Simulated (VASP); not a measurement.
Write the native input for VASP 6.6.1 that does the following.

```yaml
Task: single point
Functional: PBEsol
Potentials_or_basis: VASP PAW PBE potentials, release 64 (Ge_d)
Cutoff: 500 eV
k_mesh: 12 × 12 × 12
Occupations: gaussian, width 0.1 eV
Spin: no spin polarisation
Dipole_correction: no
Further_INCAR_settings: ALGO = Normal; EDIFF = 1e-06; NBANDS = 21
```

The structure of Ge lies in POSCAR:

```
Ge
1.0
    0.0000000000      2.8378084862      2.8378084862
    2.8378084862      0.0000000000      2.8378084862
    2.8378084862      2.8378084862      0.0000000000
Ge
2
Direct
    0.0000000000      0.0000000000      0.0000000000
    0.2500000000      0.2500000000      0.2500000000
```

The input as run:

INCAR

```
SYSTEM = Ge
ALGO = Normal
EDIFF = 1E-6
ENCUT = 500
GGA = PS
GGA_COMPAT = .FALSE.
ISIF = 2
ISMEAR = 0
LASPH = .TRUE.
LCHARG = .FALSE.
LREAL = .FALSE.
LWAVE = .FALSE.
NBANDS = 21
NELM = 120
PREC = Accurate
SIGMA = 0.1
```

KPOINTS

```
k-points
0
G
  12 12 12
  0 0 0
```

Potentials or basis: VASP PAW PBE potentials, release 64 (Ge_d).

Command:

```sh
$ cat potpaw_PBE.64/Ge_d/POTCAR > POTCAR
$ mpirun -np 1 vasp_std > vasp.out
```

It gave:

The pressure is -0.5 GPa and the band gap on the k mesh is zero (filled and empty bands touch).

Caveat: semilocal functionals underestimate gaps, and a narrow one can read as zero; the PAW data sets were made with another functional, which shifts forces and pressure a little.

Wall time 48 s on 1 thread of Intel Xeon 8481C, on a shared host, peak memory 0.2 GiB.
